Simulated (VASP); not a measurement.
A run of VASP 6.6.1:

The input POSCAR:

```
Mg2SO
1.0
    3.5306881004      0.0000000000      0.0000000000
   -1.7653440502      3.0576655878      0.0000000000
    0.0000000000      0.0000000000      5.7654199068
O S Mg
1 1 2
Direct
    0.6666666667      0.3333333333      0.0037252319
    0.3333333333      0.6666666667      0.4935375712
    0.6666666667      0.3333333333      0.6712166673
    0.3333333333      0.6666666667      0.0815205296
```

INCAR.step1

```
SYSTEM = Mg2SO
ALGO = Normal
EDIFF = 1E-4
ENCUT = 520
GGA = PE
ISMEAR = 0
LASPH = .True.
LCHARG = .False.
LREAL = .False.
LWAVE = .True.
NBANDS = 16
NELM = 100
PREC = Accurate
SIGMA = 0.01
```

Contents of INCAR.step2:

```
SYSTEM = Mg2SO
ALGO = Normal
EDIFF = 1E-6
ENCUT = 520
ISIF = 2
ISMEAR = 0
ISTART = 1
LASPH = .True.
LCHARG = .True.
LELF = .True.
LMIXTAU = .True.
LREAL = .False.
LVHAR = .True.
LWAVE = .False.
METAGGA = R2SCAN
NBANDS = 16
NELM = 100
PREC = Accurate
SIGMA = 0.01
```

The input KPOINTS:

```
k-points
0
Gamma
  12 12 4
  0 0 0
```

Potentials or basis: VASP PAW PBE potentials, release 64 (O, S, Mg).

The run is started by

```sh
$ cat potpaw_PBE.64/O/POTCAR potpaw_PBE.64/S/POTCAR potpaw_PBE.64/Mg/POTCAR > POTCAR
$ cp INCAR.step1 INCAR
$ mpirun -np 1 vasp_std > vasp.out
$ cp INCAR.step2 INCAR
$ mpirun -np 1 vasp_std > vasp.out
```

Hardware: 1 thread of AMD EPYC 9R45 96-Core Processor (Zen 5), on a shared host.

Question: Estimate the wall time of this run.

Answer: Wall time 3 min on 1 thread of AMD EPYC 9R45 96-Core Processor (Zen 5) (shared host), peak memory 0.21 GiB. Counts: k points 69.
